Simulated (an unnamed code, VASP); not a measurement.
**AlN: VASP beside the unnamed code**

```
Al N
1.0
     3.10670    0.00000    0.00000
    -1.55335    2.69048    0.00000
     0.00000    0.00000    4.97852
Al N
2 2
Direct
  0.33333 0.66667 0.99920
  0.66667 0.33333 0.49920
  0.33333 0.66667 0.38080
  0.66667 0.33333 0.88080
```

Alike in both runs: functional r2SCAN; k mesh 10 × 10 × 6; occupations fermi-dirac, width 0.05 eV; no spin polarisation.

The unnamed code relaxed the structure, and its values are those at the end. VASP's run is a single point on that final structure, the one shown.

```csv
,VASP,unnamed code
version,VASP 6.6.1,unnamed code
potentials or method,"VASP PAW PBE potentials, release 64 (Al, N)","PAW with the unnamed code's default frozen-core files, scalar-relativistic"
plane-wave cutoff (eV),660,500
valence electrons in the cell,16,16
```

The unnamed code gave:

```
pressure (GPa) : 0.0
```

Which values does VASP return?

Pressure (GPa): -0.4.

VASP's potentials were made for PBE, not for r2SCAN.

How long it took:

- unnamed code: 24 s of wall time on 1 thread of an Arm Neoverse V1, started by `dft run input.yaml --threads 1 --pin off --max-ram 3072MiB --backend cpu --events-out ev --progress --plain --runs-dir out`.

Each run was timed once on a host shared with other jobs, which can slow it. The unnamed code's time covers its whole relaxation, of 5 steps. The unnamed code was a development build.
